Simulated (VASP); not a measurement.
Os: single point with BLYP

Crystal: Os.

```xyz
4
Lattice="2.8202 0.0000 0.0000 -1.4101 2.4424 0.0000 0.0000 0.0000 9.0417" Properties=species:S:1:pos:R:3 pbc="T T T"
Os   -1.4101    2.4424    0.0000
Os    1.4101    2.4424    4.5208
Os    0.0000    1.6283    2.2604
Os    1.4101    0.8141    6.7812
```

```json
{"Program": "VASP 6.6.1", "Task": "single point", "Functional": "BLYP", "Potentials or basis": "VASP PAW PBE potentials, release 64 (Os)", "Cutoff": "520 eV", "k mesh": "15 × 15 × 4", "Occupations": "fermi-dirac, width 0.1 eV", "Spin": "no spin polarisation", "Dipole correction": "no", "Further INCAR settings": "ALGO = Normal; EDIFF = 1e-06; NBANDS = 24"}
```

```yaml
Pressure: -10.2 GPa
Band_gap_on_the_k_mesh: zero (bands 16 and 17 overlap by 3.02 eV)
```

Stress tensor (GPa, compression positive):
```
-10.43   0.00   0.00
  0.00 -10.43   0.00
  0.00   0.00  -9.63
```

Levels at points of the mesh, in eV from the Fermi level:
```csv
k point,band 14,band 15,band 16,band 17,band 18,band 19
"(0.00, 0.00, 0.00)",-2.15,-2.15,-0.77,-0.77,-0.01,-0.01
"(0.00, 0.00, 0.50)",-2.46,-1.60,-1.60,-0.33,-0.33,-0.33
```

Run time: 2.8 min on 1 thread of AMD EPYC 7R13, on a shared host, peak memory 0.25 GiB.

Caveat: the cell stands under tension; the PAW data sets were made with another functional, which shifts forces and pressure a little; spin-orbit coupling is left out, which moves the levels of the heavy elements.
